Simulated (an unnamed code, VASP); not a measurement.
# Hf7GeO15: VASP beside the unnamed code

File POSCAR:

```
Hf7GeO15
1.0
   -0.8929106200      5.2124939800      5.2775973300
    4.2687115500      0.0000000000      5.2725637200
    5.1616221700      5.2124939800     -0.0050336100
Hf Ge O
7 1 15
Direct
    0.4393577800      0.2631256000      0.0249333900
    0.9638556100      0.7504263900      0.5057322400
    0.0169776300      0.7745372600      0.9438953300
    0.5192240300      0.2930498500      0.4289599800
    0.0658171500      0.2115499300      0.4873618400
    0.5517576000      0.7320323500      1.0056049700
    0.9850384300      0.2213048400      0.0482916700
    0.5346393300      0.6675516200      0.5635148600
    0.1155622700      0.8501825100      0.6170853400
    0.6507285700      0.3392602700      0.1039411100
    0.0906507100      0.4124381000      0.1344991800
    0.8254607400      0.5105298700      0.5527638100
    0.3490052900      0.6420625300      0.9413390500
    0.8541983800      0.1458051800      0.4039738000
    0.3868225100      0.1303105100      0.3539200400
    0.8788987900      0.5962583700      0.8553973500
    0.2985658000      0.0247179100      0.0633724500
    0.0687786500      0.1229924200      0.7943986700
    0.5582925900      0.6203148100      0.3045319200
    0.2170646600      0.5031186900      0.4353170900
    0.6963736300      0.9767815400      0.9448641300
    0.4673287600      0.3783921300      0.6948355400
    0.9423400300      0.8824633700      0.1978595800
```

INCAR.step1

```
PREC = Accurate
ENCUT = 520
EDIFF = 1E-5
ISMEAR = -1
SIGMA = 0.01
LREAL = False
LASPH = True
NELM = 120
ALGO = Normal
ISIF = 2
LWAVE = True
LCHARG = False
NBANDS = 104
GGA = PE
GGA_COMPAT = False
```

INCAR.step2

```
PREC = Accurate
ENCUT = 520
EDIFF = 1E-6
ISMEAR = -1
SIGMA = 0.01
LREAL = False
LASPH = True
NELM = 120
ALGO = Normal
ISIF = 2
LWAVE = False
LCHARG = False
GGA = PE
LHFCALC = True
AEXX = 0.25
PRECFOCK = Fast
NBANDS = 104
ISTART = 1
GGA_COMPAT = False
```

KPOINTS

```
Automatic mesh
0
Gamma
  1 1 1
```

Input for the unnamed code:

```yaml
crystal:
  lattice:
    - [-0.89291062, 5.21249398, 5.27759733]
    - [4.26871155, 0.0, 5.27256372]
    - [5.16162217, 5.21249398, -0.00503361]
  atoms:
    - { symbol: Hf, position: [0.43935776, 0.2631256, 0.0249334] }
    - { symbol: Hf, position: [0.96385562, 0.75042642, 0.50573219] }
    - { symbol: Hf, position: [0.01697762, 0.77453725, 0.94389533] }
    - { symbol: Hf, position: [0.51922403, 0.29304988, 0.42895997] }
    - { symbol: Hf, position: [0.06581715, 0.21154998, 0.48736179] }
    - { symbol: Hf, position: [0.55175761, 0.73203233, 1.00560498] }
    - { symbol: Ge, position: [0.53463933, 0.66755164, 0.56351486] }
    - { symbol: Hf, position: [0.98503844, 0.2213048, 0.04829166] }
    - { symbol: O, position: [0.11556226, 0.85018254, 0.61708533] }
    - { symbol: O, position: [0.65072856, 0.33926028, 0.10394112] }
    - { symbol: O, position: [0.0906507, 0.41243809, 0.13449922] }
    - { symbol: O, position: [0.82546075, 0.51052989, 0.55276382] }
    - { symbol: O, position: [0.34900526, 0.64206252, 0.94133907] }
    - { symbol: O, position: [0.85419837, 0.14580518, 0.40397379] }
    - { symbol: O, position: [0.38682253, 0.13031049, 0.35392005] }
    - { symbol: O, position: [0.8788988, 0.59625837, 0.85539737] }
    - { symbol: O, position: [0.29856579, 0.0247179, 0.06337248] }
    - { symbol: O, position: [0.06877866, 0.12299243, 0.79439865] }
    - { symbol: O, position: [0.55829262, 0.62031482, 0.30453192] }
    - { symbol: O, position: [0.21706467, 0.50311874, 0.43531703] }
    - { symbol: O, position: [0.69637362, 0.97678154, 0.94486414] }
    - { symbol: O, position: [0.46732876, 0.37839213, 0.69483554] }
    - { symbol: O, position: [0.94234001, 0.88246339, 0.19785957] }
basis:
  ecutwfc: 420
  xc_grid: 2
hamiltonian:
  xc: pbe0
  pseudopotentials: { kind: paw, paw: { folder: soft_1 } }
kpoints:
  mp_grid: { grid: [1, 1, 1] }
scf:
  occupations: { method: fermi_dirac, width: 0.01 }
  max_iter: 120
output:
  forces: true
  eigenvalues: true
checkpoint:
  write: "../q0.end.pbe0.run"
  compress: false
  write_wavefunctions: false
  write_every: 100000
```

Alike in both runs: task single point; functional PBE0; k mesh 1 × 1 × 1; occupations fermi-dirac, width 0.01 eV; no spin polarisation.

|  | VASP | unnamed code |
| --- | --- | --- |
| version | VASP 6.6.1 | unnamed code |
| potentials or method | VASP PAW PBE potentials, release 64 (Hf_pv, Ge_d, O) | plane-wave PAW DFT |
| plane-wave cutoff (eV) | 520 | 420 |
| valence electrons in the cell | 174 | 286 |

VASP gave:

```
gap on the k mesh at the Fermi level (eV) : 4.27
rms of the force components (eV/Å)        : 0.172
```

Question: Estimate the unnamed code's values.

Answer: gap on the k mesh at the Fermi level (eV): 4.12; rms of the force components (eV/Å): 0.138.

VASP's potentials hold 174 valence electrons a cell and the unnamed code's 286, so a difference there can come from the potentials and not from the codes. The unnamed code's warnings: gap may close across zone.

Spin-orbit coupling is off throughout.

Run times:

|  | VASP | unnamed code |
| --- | --- | --- |
| wall time | not given | 8.9 s |
| run on | 1 core | 2 threads |
| processor | Intel Xeon Platinum 8375C (Ice Lake) | AMD EPYC 7R13 (Zen 3) |
| GPUs | none | 1 NVIDIA H100 GPU |
| launch command | `mpirun -np 1 vasp_gam > vasp.out` | not recorded |

Each time is that of a single run on a shared host, so it is rough. A time includes anything else that the run computed. The unnamed code was a development build.
